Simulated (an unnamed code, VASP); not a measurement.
# GaN in VASP and in the unnamed code

```
Ga N
1.0
     0.00027    4.18041   -4.18102
    -4.18058    0.00013   -4.18062
    -4.18076    4.18019    0.00005
Ga N
8 8
Direct
  0.50004 0.49993 0.00003
  0.00003 0.49992 0.00003
  0.50000 0.00012 0.99989
  0.00002 0.99989 0.00004
  0.49992 0.50031 0.49989
  0.00002 0.49994 0.50007
  0.50002 0.00011 0.50004
  0.99988 0.00010 0.50003
  0.75022 0.74982 0.24986
  0.25002 0.74978 0.24997
  0.75006 0.25010 0.24987
  0.25023 0.24943 0.25024
  0.74981 0.75042 0.74975
  0.24989 0.74985 0.75020
  0.74999 0.25019 0.75001
  0.24985 0.25012 0.75008
```

Change from the starting cell: atom 5 moved 0.75 Å; relaxed back.

Alike in both runs: functional LDA; k mesh 6 × 6 × 6; occupations gaussian, width 0.05 eV; no spin polarisation.

The unnamed code relaxed the structure, and its values are those at the end. VASP's run is a single point on that final structure, the one shown.

|  | VASP | unnamed code |
| --- | --- | --- |
| version | VASP 6.6.1 | unnamed code |
| potentials or method | VASP PAW LDA potentials, release 64 (Ga_d, N), cutoff 520 eV | scalar-relativistic, plane waves, PAW |
| valence electrons in the cell | 144 | 144 |

```csv
,VASP,unnamed code,unnamed code less VASP
gap on the k mesh at the Fermi level (eV),0.62,0.60,-0.019
least direct gap on the mesh (eV),0.79,0.77,-0.019
pressure (GPa),1.5,0.1,-1.47
rms of the force components (eV/Å),0.003,0.003,-0.0004
```

LDA's correlation is that of Perdew and Zunger in VASP and of Perdew and Wang (1992) in the unnamed code.

How long it took:

|  | VASP | unnamed code |
| --- | --- | --- |
| wall time | not given | 11 min |
| run on | 4 cores (one MPI rank each) | 2 threads |
| processor | Intel Xeon Platinum 8559C (Emerald Rapids) | Arm Neoverse V2 |
| launch command | `mpirun -np 4 vasp_std > vasp.out` | `dft run input.yaml --threads 2 --pin off --max-ram 5120MiB --backend cpu --events-out ev --progress --plain --runs-dir out` |

Each time is that of a single run on a host shared with other jobs, which can slow it. The unnamed code's time covers its whole relaxation, of 6 steps. The unnamed code was a development build.
